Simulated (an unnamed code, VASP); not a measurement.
# WS2: VASP beside the unnamed code

INCAR

```
PREC = Accurate
ENCUT = 520
EDIFF = 1E-6
ISMEAR = 0
SIGMA = 0.05
LREAL = False
LASPH = True
NELM = 80
ALGO = Normal
ISIF = 2
LWAVE = False
LCHARG = False
GGA = PS
NBANDS = 35
```

File KPOINTS:

```
Automatic mesh
0
Gamma
  12 12 2
```

Contents of POSCAR:

```
WS2
1.0
    3.3887979918      0.0000000000      0.0000000000
   -1.6943989959      2.9347851492      0.0000000000
    0.0000000000      0.0000000000     20.3098189895
W S
2 4
Direct
    0.3333333333      0.6666666667      0.6345758579
    0.6666666667      0.3333333333      0.3654241421
    0.3333333333      0.6666666667      0.2989469828
    0.6666666667      0.3333333333      0.5680493466
    0.3333333333      0.6666666667      0.4319506534
    0.6666666667      0.3333333333      0.7010530172
```

Input for the unnamed code:

```yaml
crystal:
  lattice:
    - [3.3887979918, 0.0, 0.0]
    - [-1.6943989959, 2.9347851492, 0.0]
    - [0.0, 0.0, 20.3098189895]
  atoms:
    - { symbol: W, position: [0.3333333333, 0.6666666667, 0.6345758579] }
    - { symbol: W, position: [0.6666666667, 0.3333333333, 0.3654241421] }
    - { symbol: S, position: [0.3333333333, 0.6666666667, 0.2989469828] }
    - { symbol: S, position: [0.6666666667, 0.3333333333, 0.5680493466] }
    - { symbol: S, position: [0.3333333333, 0.6666666667, 0.4319506534] }
    - { symbol: S, position: [0.6666666667, 0.3333333333, 0.7010530172] }
basis:
  ecutwfc: 420
kpoints:
  mp_grid: { grid: [12, 12, 2] }
hamiltonian:
  xc: pbesol
scf:
  occupations: { method: gaussian, width: 0.05 }
output:
  forces: true
  stress: true
  eigenvalues: true
```

Alike in both runs: task single point; functional PBEsol; k mesh 12 × 12 × 2; occupations gaussian, width 0.05 eV; no spin polarisation.

|  | VASP | unnamed code |
| --- | --- | --- |
| version | VASP 6.6.1 | unnamed code |
| potentials or method | VASP PAW PBE potentials, release 64 (W_sv, S) | scalar-relativistic, plane waves, PAW |
| plane-wave cutoff (eV) | 520 | 420 |
| valence electrons in the cell | 52 | 52 |

|  | VASP | unnamed code | unnamed code less VASP |
| --- | --- | --- | --- |
| gap on the k mesh at the Fermi level (eV) | none | none | - |
| rms of the force components (eV/Å) | 1.302 | 1.286 | -0.0156 |

VASP's potentials were made for PBE, not for PBEsol. Atom by atom the forces differ by 0.016 eV/Å (rms over components). A gap of «none» marks a metal or a gap that the smearing closes.

Neither program's run includes spin-orbit coupling.

Cost of the runs:

|  | VASP | unnamed code |
| --- | --- | --- |
| wall time | not given | 9.5 s |
| run on | 1 core | 1 thread |
| processor | AMD EPYC 9R45 (Zen 5) | Intel Xeon Platinum 8488C (Sapphire Rapids) |
| launch command | `mpirun -np 1 vasp_std > vasp.out` | `dft run input.yaml --threads 1 --pin off --max-ram 2560MiB --backend cpu --events-out ev --progress --plain --runs-dir out` |

Each run was timed once on a shared host, so it is rough. A time includes anything else that the run computed. The unnamed code was a development build.
